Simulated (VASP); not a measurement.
The system is SrTe.

```
Sr Te
1.0
     4.07897    0.00000    0.00000
     0.00000    4.07897    0.00000
     0.00000    0.00000    4.07897
Sr Te
1 1
Direct
  0.00000 0.00000 0.00000
  0.50000 0.50000 0.50000
```

Base run:

| Property | Result |
| --- | --- |
| Program | VASP 6.6.1 |
| Functional | PBE |
| Potentials or basis | VASP PAW PBE potentials, release 64 (Sr_sv, Te) |
| Cutoff | 500 eV |
| k mesh | 4 × 4 × 4 |
| Occupations | gaussian, width 0.01 eV |
| Spin | no spin polarisation |

Its results: band gap on the k mesh 0.43 eV; pressure 0.5 GPa.

After a change of settings the same cell gave: band gap on the k mesh 1.08 eV; pressure -0.1 GPa. Which change was it?
A. k mesh from 4 × 4 × 4 to 6 × 6 × 6
B. functional from PBE to r2SCAN; cutoff from 500 eV to 550 eV
C. functional from PBE to PBE0; cutoff from 500 eV to 400 eV
D. functional from PBE to HSE06; cutoff from 500 eV to 400 eV

D.

Caveats: the structure was generated, so it needn't be the stable form of SrTe; spin-orbit coupling is left out, which moves the levels of the heavy elements; semilocal functionals underestimate gaps, and a narrow one can read as zero (at least some runs); the PAW data sets were made with another functional, which shifts forces and pressure a little (at least some runs).

Wall time of the runs with 2 atoms in the input: PBE single point (2 runs), 21 to 32 s each; r2SCAN single point, 81 s; PBE0 single point, 8.6 min; HSE06 single point, 9.5 min. They ran on one MPI rank of Intel Xeon 8259CL. Launch command: `mpirun -np 1 vasp_std > vasp.out`. The times give a sense of scale, and aren't a controlled comparison. The hosts were shared, so the times are rough.
